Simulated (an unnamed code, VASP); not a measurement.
**One calculation of CaO, two programs**

```xyz
2
Lattice="0.0000 2.4154 2.4154 2.4154 0.0000 2.4154 2.4154 2.4154 0.0000" Properties=species:S:1:pos:R:3 pbc="T T T"
Ca    0.0000    0.0000    0.0000
O     2.4154    2.4154    2.4154
```

Alike in both runs: functional PBE; k mesh 8 × 8 × 8; occupations gaussian, width 0.02 eV; no spin polarisation.

The unnamed code relaxed the structure, and its values are those at the end. VASP's run is a single point on that final structure, the one shown.

|  | VASP | unnamed code |
| --- | --- | --- |
| version | VASP 6.6.1 | unnamed code |
| potentials or method | VASP PAW PBE potentials, release 64 (Ca_sv, O) | scalar-relativistic, plane waves, PAW |
| plane-wave cutoff (eV) | 600 | 420 |
| valence electrons in the cell | 16 | 16 |

```csv
,VASP,unnamed code,unnamed code less VASP
gap on the k mesh at the Fermi level (eV),3.64,3.66,+0.018
least direct gap on the mesh (eV),4.02,4.03,+0.017
pressure (GPa),0.4,0.0,-0.44
```

The functional is the same, so the differences come from potentials, cutoffs and numerics.

Time and hardware:

- unnamed code: 2.3 s of wall time on 4 threads of an Arm Neoverse V1, started by `dft run input.yaml --threads 4 --pin off --max-ram 12288MiB --backend cpu --events-out ev --progress --plain --runs-dir out`.

Each time is that of a single run on a shared host, so it is rough. The unnamed code's time covers its whole relaxation, of 7 steps. The unnamed code was a development build.
